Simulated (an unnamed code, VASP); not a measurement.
**SiTeS: VASP beside the unnamed code**

Contents of INCAR:

```
SYSTEM = SiTeS
  PREC = Accurate
  ENCUT = 600
  EDIFF = 1E-6
  ISMEAR = 0
  SIGMA = 0.1
  LREAL = .FALSE.
  LASPH = .TRUE.
  NELM = 100
  ALGO = Normal
  ISIF = 3
  LWAVE = .FALSE.
  LCHARG = .FALSE.
  GGA = PE
  IBRION = 2
  NSW = 100
  EDIFFG = -0.01
```

Contents of KPOINTS:

```
regular mesh
0
G
  14 14 8
  0 0 0
```

File POSCAR:

```
SiTeS
1.0
    3.3892939643      0.0000000000      0.0000000000
    0.0000000000      3.3892939643      0.0000000000
    0.0000000000      0.0000000000      5.6487646823
Si Te S
1 1 1
Direct
    0.0000000000      0.0000000000      0.0000000000
    0.0000000000      0.0000000000      0.5000000000
    0.5000000000      0.5000000000      0.0000000000
```

Input for the unnamed code:

```yaml
crystal:
  lattice:
    - [3.3892939643, 0.0, 0.0]
    - [0.0, 3.3892939643, 0.0]
    - [0.0, 0.0, 5.6487646823]
  atoms:
    - { symbol: Si, position: [0.0, 0.0, 0.0] }
    - { symbol: Te, position: [0.0, 0.0, 0.5] }
    - { symbol: S, position: [0.5, 0.5, 0.0] }
basis:
  ecutwfc: 420
kpoints:
  mp_grid: { grid: [14, 14, 8] }
hamiltonian:
  xc: pbe
scf:
  occupations: { method: gaussian, width: 0.1 }
output:
  forces: true
  stress: true
  eigenvalues: true
  write_density: true
  write_potential: true
  elf: true
  volumetric_format: npy
relax:
  adjacent_minimum: "off"
  f_tol: 0.01
  max_steps: 80
  cell: { stress_tol: 0.05 }
```

Alike in both runs: task relaxation of cell and atoms; functional PBE; k mesh 14 × 14 × 8; occupations gaussian, width 0.1 eV; no spin polarisation.

|  | VASP | unnamed code |
| --- | --- | --- |
| version | VASP 6.6.1 | unnamed code |
| potentials or method | VASP PAW PBE potentials, release 64 (Si, Te, S) | scalar-relativistic, plane waves, PAW |
| plane-wave cutoff (eV) | 600 | 420 |
| valence electrons in the cell | 16 | 26 |

|  | VASP | unnamed code | unnamed code less VASP |
| --- | --- | --- | --- |
| gap on the k mesh at the Fermi level, each at its own relaxed structure (eV) | none | none | - |
| relaxed volume (Å³/atom) | 21.75 | 21.78 | +0.027 |
| relaxed length of the cell vector where the two differ most in proportion (Å) | 3.371 | 3.373 | +0.0015 |

A gap of «none» marks a metal or a gap that the smearing closes. VASP's potentials hold 16 valence electrons a cell and the unnamed code's 26, so a difference there can come from the potentials and not from the codes.

Neither program's run includes spin-orbit coupling.

Run times:

|  | VASP | unnamed code |
| --- | --- | --- |
| wall time | not given | 130 s |
| run on | 1 core | 1 thread |
| processor | Intel Xeon 6975P-C (Granite Rapids) | Intel Xeon at 2.5 GHz (Skylake/Cascade Lake) |
| launch command | `mpirun -np 1 vasp_std > vasp.out` | `dft run input.yaml --threads 1 --pin off --max-ram 2560MiB --backend cpu --events-out ev --progress --plain --runs-dir out` |

Each run was timed once on a shared host, so it is rough. The unnamed code's time covers its whole relaxation, of 5 steps. The unnamed code was a development build.
